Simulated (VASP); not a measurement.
Runs of VASP 6.6.1 on CsBr. The structure is that of space group Pm-3m (No. 221), or close to it. The cells are those of the table. 

```csv
cell,gap on the mesh (eV),pressure (GPa)
"atoms relaxed from a = 4.407 Å, 2 atoms",(a),-0.7
"atoms relaxed from a = 4.264 Å, 2 atoms",5.35,0.8
"atoms relaxed from a = 4.379 Å, 2 atoms",5.01,-0.5
"atoms relaxed from a = 4.294 Å, 2 atoms",5.27,0.4
```

Alike in all rows: task relaxation of the atoms; level r2SCAN; potentials or basis VASP PAW PBE potentials, release 64 (Cs_sv, Br); no spin polarisation; k mesh 8 × 8 × 8; cutoff (eV) 500; smearing fermi-dirac 0.02 eV.

Problem. Estimate the missing entries.

Solution. (a) 4.93.

Caveats: the relaxation stopped at its first step, so nothing moved; the PAW data sets were made with another functional, which shifts forces and pressure a little; spin-orbit coupling is left out, which moves the levels of the heavy elements.

A k mesh can miss the band edges, and the runs leave out spin-orbit coupling on Br, Cs.

Timing: 4 timed runs behind this (r2SCAN relaxation; inputs of 2 atoms) took 69 s to 1.9 min of wall time each, on one MPI rank of AMD EPYC 9R45 (Zen 5) or virtual AMD Turin. Launch command: `mpirun -np 1 vasp_std > vasp.out`. The hosts were shared, so the times are rough.
